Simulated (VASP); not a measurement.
Here is a VASP 6.6.1 calculation.

Contents of INCAR:

```
SYSTEM = PbS2
ALGO     = Normal         ! electronic algorithm
EDIFF    = 1E-6           ! SCF threshold, eV
ENCUT    = 500            ! plane-wave cutoff, eV
GGA      = PS             ! functional
GGA_COMPAT= .False.      
ISIF     = 2              ! what is computed and relaxed
ISMEAR   = 0              ! smearing method
LASPH    = .True.         ! aspherical terms in the spheres
LCHARG   = .False.        ! write CHGCAR
LREAL    = .False.        ! projectors in reciprocal space
LWAVE    = .False.        ! write WAVECAR
NBANDS   = 20             ! bands
NELM     = 120            ! most SCF steps
PREC     = Accurate       ! precision mode
SIGMA    = 0.05           ! smearing width, eV
```

The input KPOINTS:

```
k-points
0
Gamma
  4 4 4
  0 0 0
```

The input POSCAR:

```
PbS2
1.0
    0.0000000000      3.3229603326      3.3229603326
    3.3229603326      0.0000000000      3.3229603326
    3.3229603326      3.3229603326      0.0000000000
Pb S
1 2
Direct
    0.0000000000      0.0000000000      0.0000000000
    0.2500000000      0.2500000000      0.2500000000
    0.7500000000      0.7500000000      0.7500000000
```

Potentials or basis: VASP PAW PBE potentials, release 64 (Pb_d, S).

Launch:

```sh
$ cat potpaw_PBE.64/Pb_d/POTCAR potpaw_PBE.64/S/POTCAR > POTCAR
$ mpirun -np 1 vasp_std > vasp.out
```

(1) What does it give for the band gap on the k mesh?

(2) Predict the pressure.

## Answers

(1) zero (bands 13 and 14 overlap by 1.43 eV).

(2) -0.1 GPa.

Caveat: the k points lie up to 0.41 Å⁻¹ apart, too coarse for converged energies and pressures of a metal; the PAW data sets were made with another functional, which shifts forces and pressure a little; spin-orbit coupling is left out, which moves the levels of the heavy elements.

Run time: a run of the PBEsol single point behind this (3 atoms in its input) took 12 s (wall time) on one MPI rank of Intel Xeon 8481C. The host was shared with other jobs.
